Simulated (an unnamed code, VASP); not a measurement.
Two plane-wave programs on ScB2P3

The input INCAR:

```
SYSTEM = ScB2P3
PREC = Accurate ; ENCUT = 520
EDIFF = 1E-6 ; ISMEAR = 0
SIGMA = 0.1 ; LREAL = .False.
LASPH = .True. ; NELM = 80
ALGO = Fast ; ISIF = 2
LWAVE = .False. ; LCHARG = .False.
GGA = PE ; NBANDS = 25
```

Contents of KPOINTS:

```
regular mesh
0
Gamma
  6 6 6
  0 0 0
```

The input POSCAR:

```
ScB2P3
1.0
    2.6013694000      1.5019013200      4.2138642000
   -2.6013694000      1.5019013200      4.2138642000
    0.0000000000     -3.0038026400      4.2138642000
Sc B P
1 2 3
Direct
    0.5000000000      0.5000000000      0.5000000000
    0.1244259900      0.1244259900      0.1244259900
    0.8755740100      0.8755740100      0.8755740100
    0.5000000000      0.0000000000      0.5000000000
    0.0000000000      0.5000000000      0.5000000000
    0.5000000000      0.5000000000      0.0000000000
```

Input for the unnamed code:

```yaml
crystal:
  lattice:
    - [2.6013694, 1.50190132, 4.2138642]
    - [-2.6013694, 1.50190132, 4.2138642]
    - [0.0, -3.00380264, 4.2138642]
  atoms:
    - { symbol: Sc, position: [0.5, 0.5, 0.5] }
    - { symbol: B, position: [0.12442599, 0.12442599, 0.12442599] }
    - { symbol: B, position: [0.87557401, 0.87557401, 0.87557401] }
    - { symbol: P, position: [0.5, 0.0, 0.5] }
    - { symbol: P, position: [0.0, 0.5, 0.5] }
    - { symbol: P, position: [0.5, 0.5, 0.0] }
basis:
  ecutwfc: 420
kpoints:
  mp_grid: { grid: [6, 6, 6] }
hamiltonian:
  xc: pbe
scf:
  occupations: { method: gaussian, width: 0.1 }
  lower_state_search: "off"
output:
  forces: true
  stress: true
  eigenvalues: true
```

Change from the starting cell: species swapped into the Y2CoRu3 type (R-3m, No. 166).

Alike in both runs: task single point; functional PBE; k mesh 6 × 6 × 6; occupations gaussian, width 0.1 eV; no spin polarisation.

|  | VASP | unnamed code |
| --- | --- | --- |
| version | VASP 6.6.1 | unnamed code |
| potentials or method | VASP PAW PBE potentials, release 64 (Sc_sv, B, P) | scalar-relativistic, plane waves, PAW |
| plane-wave cutoff (eV) | 520 | 420 |
| valence electrons in the cell | 32 | 32 |

|  | VASP | unnamed code | unnamed code less VASP |
| --- | --- | --- | --- |
| gap on the k mesh at the Fermi level (eV) | none | none | - |
| pressure (GPa) | -5.7 | -5.7 | -0.05 |
| traceless stress, the component that is largest in VASP (GPa) | 2.93 | 2.79 | -0.135 |
| rms of the force components (eV/Å) | 0.071 | 0.071 | 0.0000 |

Atom by atom the forces differ by 0.000 eV/Å (rms over components). A gap of «none» marks a metal or a gap that the smearing closes.

Time and hardware:

|  | unnamed code | VASP |
| --- | --- | --- |
| wall time | 6.2 s | not given |
| run on | 1 thread | 1 core |
| processor | Intel Xeon at 2.5 GHz (Skylake/Cascade Lake) | virtual AMD Turin |
| launch command | `dft run input.yaml --threads 1 --pin off --max-ram 2560MiB --backend cpu --events-out ev --progress --plain --runs-dir out` | `mpirun -np 1 vasp_std > vasp.out` |

Each run was timed once on a shared host, so it is rough. A run may also have computed things that aren't shown. The unnamed code was a development build. These times show the scale of the cost.
